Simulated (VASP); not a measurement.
# CdI (P6_3mc) in VASP: further runs

The runs below take CdI through single point, relaxation of cell and atoms, with PBE.

Program: VASP 6.6.1. These are calculated values, not measurements. Logs are shortened: lines on timing, memory, paths and dates and some standing lists are left out, and cuts for length are marked.

### Step 1. The cell of the first run

The structure is hexagonal, space group P6_3mc (No. 186). The conventional cell has a = 4.514 Å, b = 4.514 Å, c = 9.767 Å, α = 90.00°, β = 90.00°, γ = 120.00°. Within 4.1 Å of Cd (site symmetry 3m) lie 4 I at 3.09 to 3.17 Å. I (site symmetry 3m) has 4 Cd at 3.09 to 3.17 Å within 4.1 Å.

### Step 2. Single point, PBE

Input file INCAR:

```
PREC = Accurate
ENCUT = 520
EDIFF = 1E-6
ISMEAR = 0
SIGMA = 0.1
LREAL = False
LASPH = True
NELM = 80
ALGO = Normal
ISIF = 2
LWAVE = False
LCHARG = False
GGA = PE
NBANDS = 27
```

Input file KPOINTS:

```
Automatic mesh
0
Gamma
  12 12 6
```

Input file POSCAR:

```
CdI
1.0
    4.5142991176      0.0000000000      0.0000000000
   -2.2571495588      3.9094977161      0.0000000000
    0.0000000000      0.0000000000      9.7667760952
Cd I
2 2
Direct
    0.3333333333      0.6666666667      0.0294835737
    0.6666666667      0.3333333333      0.5294835737
    0.3333333333      0.6666666667      0.3455164263
    0.6666666667      0.3333333333      0.8455164263
```

Potentials or basis: VASP PAW PBE potentials, release 64 (Cd, I).

Run with:

```
> cat potpaw_PBE.64/Cd/POTCAR potpaw_PBE.64/I/POTCAR > POTCAR
> mpirun -np 1 vasp_std > vasp.out
```

OUTCAR:

```text
PREC = Accurate
   ENCUT = 520
   EDIFF = 1E-6
   ISMEAR = 0
   LREAL = False
   LASPH = True
   NELM = 80
   ISIF = 2
   GGA = PE

 ion  position               nearest neighbor table
   1  0.333  0.667  0.029-   3 3.09   4 3.17   4 3.17   4 3.17
   2  0.667  0.333  0.529-   4 3.09   3 3.17   3 3.17   3 3.17
   3  0.333  0.667  0.346-   1 3.09   2 3.17   2 3.17   2 3.17
   4  0.667  0.333  0.846-   2 3.09   1 3.17   1 3.17   1 3.17

  LATTYP: Found a hexagonal cell.
 ALAT       =     4.5142991176
 C/A-ratio  =     2.1635199265

  Lattice vectors:

 A1 = (   4.5142991176,   0.0000000000,   0.0000000000)
 A2 = (  -2.2571495588,   3.9094977161,   0.0000000000)
 A3 = (   0.0000000000,   0.0000000000,   9.7667760952)

Analysis of symmetry for initial positions (statically):
=====================================================================
 Subroutine PRICEL returns:
 Original cell was already a primitive cell.

 Routine SETGRP: Setting up the symmetry group for a
 hexagonal supercell.

 Subroutine GETGRP returns: Found 12 space group operations
 (whereof  6 operations were pure point group operations)
 out of a pool of 24 trial point group operations.

The static configuration has the point symmetry C_3v.
 The point group associated with its full space group is C_6v.

Analysis of symmetry for dynamics (positions and initial velocities):
=====================================================================
 Subroutine PRICEL returns:
 Original cell was already a primitive cell.

 Routine SETGRP: Setting up the symmetry group for a
 hexagonal supercell.

 Subroutine GETGRP returns: Found 12 space group operations
 (whereof  6 operations were pure point group operations)
 out of a pool of 24 trial point group operations.

The dynamic configuration has the point symmetry C_3v.
 The point group associated with its full space group is C_6v.

 Subroutine INISYM returns: Found 12 space group operations
 (whereof  6 operations are pure point group operations),
 and found     1 'primitive' translations

----------------------------------------------------------------------------------------

                                     Primitive cell

  volume of cell :     172.3703

  direct lattice vectors                    reciprocal lattice vectors
     4.514299118  0.000000000  0.000000000     0.221518330  0.127893667  0.000000000
    -2.257149559  3.909497716  0.000000000     0.000000000  0.255787334  0.000000000
     0.000000000  0.000000000  9.766776095     0.000000000  0.000000000  0.102387931

  length of vectors
     4.514299118  4.514299118  9.766776095     0.255787334  0.255787334  0.102387931

  position of ions in fractional coordinates (direct lattice)
     0.333333333  0.666666667  0.029483574
     0.666666667  0.333333333  0.529483574
     0.333333333  0.666666667  0.345516426
     0.666666667  0.333333333  0.845516426

  ion indices of the primitive-cell ions
   primitive index   ion index
                 1           1
                 2           2
                 3           3
                 4           4

----------------------------------------------------------------------------------------

 KPOINTS: Automatic mesh

Automatic generation of k-mesh.
 Grid dimensions read from file:
 generate k-points for:   12   12    6

 Generating k-lattice:

  Cartesian coordinates                     Fractional coordinates (reciprocal lattice)
     0.018459861  0.010657806  0.000000000     0.083333333 -0.000000000  0.000000000
     0.000000000  0.021315611  0.000000000     0.000000000  0.083333333  0.000000000
     0.000000000  0.000000000  0.017064655     0.000000000  0.000000000  0.166666667

  Length of vectors
     0.021315611  0.021315611  0.017064655

  Shift w.r.t. Gamma in fractional coordinates (k-lattice)
     0.000000000  0.000000000  0.000000000

 Subroutine IBZKPT returns following result:
 ===========================================

 Found     76 irreducible k-points:

 Following reciprocal coordinates:
            Coordinates               Weight
  0.000000  0.000000  0.000000      1.000000
  0.083333  0.000000  0.000000      6.000000
  0.166667  0.000000  0.000000      6.000000
  0.250000  0.000000  0.000000      6.000000
  0.333333  0.000000  0.000000      6.000000
  0.416667 -0.000000  0.000000      6.000000
[... 16 lines left out ...]
  0.250000  0.000000  0.166667     12.000000
  0.333333  0.000000  0.166667     12.000000
 [... further k-points ...]
   k-points           NKPTS =     76   k-points in BZ     NKDIM =     76   number of bands    NBANDS=     27
   number of dos      NEDOS =    301   number of ions     NIONS =      4
   total plane-waves  NPLWV = 103680
   dimension x,y,z NGX =    36 NGY =   36 NGZ =   80
   dimension x,y,z NGXF=    72 NGYF=   72 NGZF=  160
   ions per type =               2   2
   NGX,Y,Z   is equivalent  to a cutoff of  13.26, 13.26, 13.62 a.u.
   NGXF,Y,Z  is equivalent  to a cutoff of  26.52, 26.52, 27.23 a.u.
 SYSTEM =  unknown system
   PREC   = accura    normal or accurate (medium, high low for compatibility)
   ISTART =      0    job   : 0-new  1-cont  2-samecut
   ICHARG =      2    charge: 1-file 2-atom 10-const
   ISPIN  =      1    spin polarized calculation?
   LNONCOLLINEAR =      F non collinear calculations
   LSORBIT =      F    spin-orbit coupling
   LASPH  =      T    aspherical Exc in radial PAW
   ENCUT  =  520.0 eV  38.22 Ry    6.18 a.u.   8.39  8.39 18.16*2*pi/ulx,y,z
   NELM   =     80;   NELMIN=  2; NELMDL= -5     # of ELM steps
   EDIFF  = 0.1E-05   stopping-criterion for ELM
   LREAL  =      F    real-space projection
   EDIFFG = 0.1E-04   stopping-criterion for IOM
   NSW    =      0    number of steps for IOM
   IBRION =     -1    ionic relax: 0-MD 1-quasi-New 2-CG
   NFREE  =      0    steps in history (QN), initial steepest desc. (CG)
   ISIF   =      2    stress and relaxation
   ISYM   =      2    0-nonsym 1-usesym 2-fastsym
   POTIM  = 0.5000    time-step for ionic-motion
   TEBEG  =    0.0;   TEEND  =   0.0 temperature during run
   PSTRESS=    0.0 pullay stress
   NELECT =      38.0000    total number of electrons
   NUPDOWN=      -1.0000    fix difference up-down
   EMIN   =  10.00;   EMAX   =-10.00  energy-range for DOS
   EFERMI =   0.00;   METHOD = LEGACY
   ISMEAR =     0;   SIGMA  =   0.10  broadening in eV -4-tet -1-fermi 0-gaus
   EFERMI_NEDOS =   21; number of points for ismear=-14 and -15
   IALGO  =     38    algorithm
   IMIX   =      4    mixing-type and parameters
     AMIX     =   0.40;   BMIX     =  1.00
     AMIX_MAG =   1.60;   BMIX_MAG =  1.00
  volume/ion in A,a.u.               =      43.09       290.80
  Fermi-wavevector in a.u.,A,eV,Ry     =   0.988967  1.868877 13.307259  0.978056
  Thomas-Fermi vector in A             =   2.120532
   LORBIT       =      0    0 simple, 1 ext, 2 COOP (PROOUT), +10 PAW based schemes
   GGA     = PE    functional components
   LHFCALC =     F    Hartree Fock is set to
   AEXX    =    0.0000 exact exchange contribution
   IVDW    =     0    specifies the selected vdW correction
   LEPSILON=     F    determine dielectric tensor
   LRPA    =     F    only Hartree local field effects (RPA)
 non-spin polarized calculation
 Gauss-broadening in eV      SIGMA  =   0.10
  energy-cutoff  :      520.00
  volume of cell :      172.37
 maximum number of plane-waves:      4686
 NGX is ok and might be reduce to    36
   NGX = 17   NGY = 17   NGZ = 37

 number of electron      37.9999993 magnetization

 Free energy of the ion-electron system (eV)
  ---------------------------------------------------
  ext. energy  EPLUGINS =         0.00000000
  ---------------------------------------------------
  free energy    TOTEN  =        -4.95817857 eV

  energy without entropy =       -4.94211050  energy(sigma->0) =       -4.95014453

 E-fermi :   1.7261     XC(G=0):  -7.6603

 val. band max:        1.7259303260   @ k =   0.2500   0.0000   0.5000
 cond. band min:       1.7322587563   @ k =   0.1667   0.0833   0.5000
 fundamental gap:      0.0063284303
 Fermi energy:         1.7261083506

 k-point     1 :       0.0000    0.0000    0.0000
  band No.  band energies     occupation
      1     -11.6951      2.00000
      2     -11.6065      2.00000
      3      -6.8592      2.00000
      4      -6.8335      2.00000
      5      -6.8335      2.00000
      6      -6.8170      2.00000
[... 19 lines left out ...]
     26       6.8194      0.00000
     27       7.9251      0.00000

 k-point     2 :       0.0833    0.0000    0.0000
  band No.  band energies     occupation
      1     -11.6808      2.00000
      2     -11.5949      2.00000
      3      -6.8678      2.00000
      4      -6.8313      2.00000
      5      -6.8192      2.00000
      6      -6.8164      2.00000
[... 19 lines left out ...]
     26       6.8798      0.00000
     27       8.1147      0.00000

 k-point     3 :       0.1667    0.0000    0.0000
  band No.  band energies     occupation
      1     -11.6413      2.00000
      2     -11.5630      2.00000
      3      -6.8773      2.00000
      4      -6.8265      2.00000
      5      -6.8174      2.00000
      6      -6.8054      2.00000
[... 19 lines left out ...]
     26       7.0326      0.00000
     27       7.6502      0.00000

 k-point     4 :       0.2500    0.0000    0.0000
  band No.  band energies     occupation
      1     -11.5854      2.00000
      2     -11.5192      2.00000
      3      -6.8813      2.00000
      4      -6.8225      2.00000
      5      -6.8172      2.00000
      6      -6.7962      2.00000
[... 19 lines left out ...]
     26       7.1966      0.00000
     27       7.5069      0.00000
[... 516 lines left out ...]
      4      -6.8250      2.00000
      5      -6.8206      2.00000
      6      -6.8067      2.00000
[... 19 lines left out ...]
     26       6.9577      0.00000
     27       7.7161      0.00000

 k-point    23 :       0.2500    0.0000    0.1667
  band No.  band energies     occupation
      1     -11.5811      2.00000
      2     -11.5237      2.00000
      3      -6.8770      2.00000
      4      -6.8215      2.00000
      5      -6.8207      2.00000
      6      -6.7979      2.00000
[... 19 lines left out ...]
     26       7.0847      0.00000
     27       7.5976      0.00000

 k-point    24 :       0.3333    0.0000    0.1667
  band No.  band energies     occupation
      1     -11.5235      2.00000
      2     -11.4791      2.00000
      3      -6.8756      2.00000
      4      -6.8220      2.00000
      5      -6.8193      2.00000
      6      -6.7924      2.00000
[... 19 lines left out ...]
     26       7.1384      0.00000
     27       7.5829      0.00000

 [... further k-points ...]
[... 5 lines left out ...]
  --------------------------------------------------------------------------------------
  -------------------------------------------------------------------------------------
  Total        0.0424054      0.0424054      0.0394954      0.0000000      0.0000000      0.0000000
  in kB        0.3941566      0.3941566      0.3671085      0.0000000      0.0000000      0.0000000
  external PRESSURE =       0.3851406 kB  Pullay stress =       0.0000000 kB

 VOLUME and BASIS-vectors are now :
 -----------------------------------------------------------------------------
  energy-cutoff  :      520.00
  volume of cell :      172.37
      direct lattice vectors                 reciprocal lattice vectors
     4.514299118  0.000000000  0.000000000     0.221518330  0.127893667  0.000000000
    -2.257149559  3.909497716  0.000000000     0.000000000  0.255787334  0.000000000
     0.000000000  0.000000000  9.766776095     0.000000000  0.000000000  0.102387931

 POSITION                                       TOTAL-FORCE (eV/Angst)
 -----------------------------------------------------------------------------------
     -0.00000      2.60633      0.28796         0.000000     -0.000000      0.001367
      2.25715      1.30317      5.17135        -0.000000     -0.000000      0.001367
     -0.00000      2.60633      3.37458        -0.000000     -0.000000     -0.001367
      2.25715      1.30317      8.25797         0.000000      0.000000     -0.001367
 -----------------------------------------------------------------------------------
    total drift:                               -0.000000      0.000000      0.001008

  FREE ENERGIE OF THE ION-ELECTRON SYSTEM (eV)
  ---------------------------------------------------
  free  energy   TOTEN  =        -4.9581785686 eV

  energy  without entropy=       -4.9421104995  energy(sigma->0) =       -4.95014453
```

Wall time 9.5 min (1 thread of Intel Xeon 8259CL, shared host); peak memory 0.51 GiB.

Results:

```yaml
Free_energy: -4.9582 eV
Pressure: 0.0 GPa
Band_gap_on_the_k_mesh: zero (bands 19 and 20 overlap by 0.77 eV)
```

Caveat: spin-orbit coupling is left out, which moves the levels of the heavy elements.

### Step 3. Relaxation of cell and atoms, PBE

This run uses another cell than the first one, of 36.56 Å³/atom.

Input file INCAR:

```
SYSTEM = CdI
PREC = Accurate
ENCUT = 600
EDIFF = 1E-6
ISMEAR = 0
SIGMA = 0.1
LREAL = .FALSE.
LASPH = .TRUE.
NELM = 80
ALGO = Normal
ISIF = 3
LWAVE = .FALSE.
LCHARG = .FALSE.
GGA = PE
IBRION = 2
NSW = 80
EDIFFG = -0.01
```

Input file KPOINTS:

```
Automatic mesh
0
G
  12 12 6
  0 0 0
```

Input file POSCAR:

```
CdI
1.0
    4.6879976731      0.0000000000      0.0000000000
   -2.3439988366      4.0599250778      0.0000000000
    0.0000000000      0.0000000000      7.6839561667
Cd I
2 2
Direct
    0.3333333333      0.6666666667      0.0002204788
    0.6666666667      0.3333333333      0.5002204788
    0.3333333333      0.6666666667      0.3747795212
    0.6666666667      0.3333333333      0.8747795212
```

Potentials or basis: VASP PAW PBE potentials, release 64 (Cd, I).

Run with:

```
> cat potpaw_PBE.64/Cd/POTCAR potpaw_PBE.64/I/POTCAR > POTCAR
> mpirun -np 1 vasp_std > vasp.out
```

It took 61 min on 1 thread of Intel Xeon 6975P-C (Granite Rapids), shared host; peak memory 0.56 GiB.

Results (log left out):

| Item | Value |
| --- | --- |
| Free energy | -4.9486 eV |
| Relaxed volume | 43.38 Å³/atom |
| Relaxed cell | a = 4.540 Å, b = 4.540 Å, c = 9.718 Å, α = 90.00°, β = 90.00°, γ = 120.00° |
| Space group after relaxing (to 0.1 Å) | P6_3mc (No. 186) |
| Energy gained by relaxing | 271.0 meV/atom |
| Ionic steps | 38 |
| Pressure after relaxing | 0.0 GPa |
| Largest force after relaxing | 0.006 eV/Å |
| Band gap on the k mesh | zero (bands 19 and 20 overlap by 0.77 eV) |

Forces in eV/Å, atoms in the order of the input:
```
Cd   0.000  0.000 -0.006
Cd   0.000  0.000 -0.006
I    0.000  0.000  0.006
I    0.000  0.000  0.006
```

Step by step:
```
step  energy change (eV)  largest force (eV/Å)  pressure (GPa)  volume (Å³)
   1              0.0000                0.0680            7.74       146.25
   2             -0.9232                0.0245            0.84       186.89
   3             -0.9426                0.0087           -0.40       204.17
   4             -0.9506                0.0132           -0.03       198.26
   5             -0.9506                0.0142            0.04       197.11
   6             -0.9509                0.0186            0.04       197.09
   7             -0.9517                0.0330            0.04       197.04
   8             -0.9526                0.0597            0.04       196.91
   9             -0.9531                0.0596            0.03       197.08
  10             -0.9544                0.0598           -0.02       197.60
  11             -0.9570                0.0607           -0.11       198.62
  12             -0.9615                0.0622           -0.30       200.65
  13             -0.9643                0.0483           -0.66       204.66
  14             -0.9646                0.0524           -0.54       203.31
  15             -0.9648                0.0524           -0.55       203.34
  16             -0.9652                0.0520           -0.56       203.40
  17             -0.9661                0.0522           -0.58       203.53
  18             -0.9680                0.0507           -0.62       203.79
  19             -0.9712                0.0433           -0.71       204.29
  20             -0.9736                0.0084           -0.90       205.24
  21             -0.9785                0.0064           -0.92       204.51
  22             -0.9884                0.0613           -0.98       202.28
  23             -0.9756                0.2067           -1.11       197.58
  24             -0.9891                0.0900           -1.01       201.46
  25             -1.0024                0.0943           -0.91       199.11
  26             -1.0338                0.1089           -0.59       192.19
  27             -1.0533                0.1392            0.26       178.80
  28             -1.0545                0.1320            0.06       181.58
  29             -1.0640                0.0901            0.06       180.20
  30             -1.0793                0.0283            0.09       176.02
  31             -1.0800                0.0593            0.12       174.84
  32             -1.0812                0.0493            0.01       175.60
  33             -1.0815                0.0411           -0.07       176.21
  34             -1.0821                0.0303           -0.06       175.90
  35             -1.0831                0.0048           -0.03       174.94
  36             -1.0831                0.0087           -0.02       174.84
  37             -1.0836                0.0076           -0.02       174.18
  38             -1.0838                0.0064           -0.01       173.51
```

Final structure:
```yaml
crystal:
  lattice:
    - [4.54045, 0.00000, 0.00000]
    - [-2.27023, 3.93215, 0.00000]
    - [0.00000, 0.00000, 9.71845]
  atoms:
    - { symbol: Cd, position: [0.33333, 0.66667, 0.02908] }
    - { symbol: Cd, position: [0.66667, 0.33333, 0.52908] }
    - { symbol: I, position: [0.33333, 0.66667, 0.34592] }
    - { symbol: I, position: [0.66667, 0.33333, 0.84592] }
```

Levels at points of the mesh, in eV from the Fermi level:
```csv
k point,band 17,band 18,band 19,band 20,band 21,band 22
"(0.00, 0.00, 0.00)",-2.19,-2.19,-2.08,0.90,3.13,3.34
"(0.50, 0.00, 0.00)",-2.87,-2.56,-0.38,0.64,1.72,2.31
"(0.00, 0.00, 0.50)",-2.28,-2.28,-0.35,-0.35,3.13,3.13
"(0.50, 0.00, 0.50)",-2.72,-2.72,-0.25,-0.25,2.57,2.57
```

Caveat: the volume moved by over 15 % at a fixed basis, so the end points are rough; spin-orbit coupling is left out, which moves the levels of the heavy elements.
